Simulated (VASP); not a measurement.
Here is a VASP 6.6.1 calculation.

Contents of INCAR:

```
ALGO = Normal
EDIFF = 1E-6
EDIFFG = -0.002
ENCUT = 600
GGA = PE
IBRION = 2
ISIF = 3
ISMEAR = 0
IVDW = 12
LASPH = T
LCHARG = F
LREAL = F
LWAVE = F
NELM = 80
NSW = 80
PREC = Accurate
PSTRESS = 59.0
SIGMA = 0.01
```

KPOINTS

```
k-points
0
Gamma
  6 6 6
```

The input POSCAR:

```
CO2
1.0
    5.1542546098      0.0000000000      0.0000000000
    0.0000000000      5.1542546098      0.0000000000
    0.0000000000      0.0000000000      5.1542546098
C O
4 8
Direct
    0.0000000000      0.0000000000      0.0000000000
    0.5000000000      0.0000000000      0.5000000000
    0.5000000000      0.5000000000      0.0000000000
    0.0000000000      0.5000000000      0.5000000000
    0.1304650962      0.1304650962      0.1304650962
    0.3695349038      0.8695349038      0.6304650962
    0.6304650962      0.3695349038      0.8695349038
    0.8695349038      0.6304650962      0.3695349038
    0.8695349038      0.8695349038      0.8695349038
    0.6304650962      0.1304650962      0.3695349038
    0.3695349038      0.6304650962      0.1304650962
    0.1304650962      0.3695349038      0.6304650962
```

Potentials or basis: VASP PAW PBE potentials, release 64 (C, O).

Run with:

```bash
$ cat potpaw_PBE.64/C/POTCAR potpaw_PBE.64/O/POTCAR > POTCAR
$ mpirun -np 1 vasp_std > vasp.out
```

What does it give for the dispersion energy per atom?

-0.096 eV.

What does it give for the relaxed cell?

a = 5.130 Å, b = 5.130 Å, c = 5.130 Å, α = 90.00°, β = 90.00°, γ = 90.00°.

Step by step:
| step | energy change (eV) | largest force (eV/Å) | pressure (GPa) | volume (Å³) |
| --- | --- | --- | --- | --- |
| 1 | 0.0000 | 0.6243 | 7.48 | 136.93 |
| 2 | 0.2823 | 2.9054 | -5.32 | 139.18 |
| 3 | -0.0255 | 0.0164 | 5.37 | 137.27 |
| 4 | -0.0252 | 0.0294 | 5.37 | 137.26 |
| 5 | -0.0056 | 0.0241 | 5.51 | 136.67 |
| 6 | 0.0469 | 0.0122 | 5.88 | 135.18 |
| 7 | 0.0552 | 0.0093 | 5.94 | 134.95 |
| 8 | 0.0535 | 0.0108 | 5.93 | 135.00 |
| 9 | 0.0526 | 0.0755 | 5.61 | 135.03 |
| 10 | 0.0534 | 0.0004 | 5.89 | 135.00 |

Caveat: the cell is relaxed towards a set pressure, so the run minimises the enthalpy, not the energy.

The PBE+D3(BJ) cell relaxation behind this (12 atoms in its input) needed 15 min (wall time) on one MPI rank of AMD EPYC (Zen 3). The host was shared, so the time is rough.
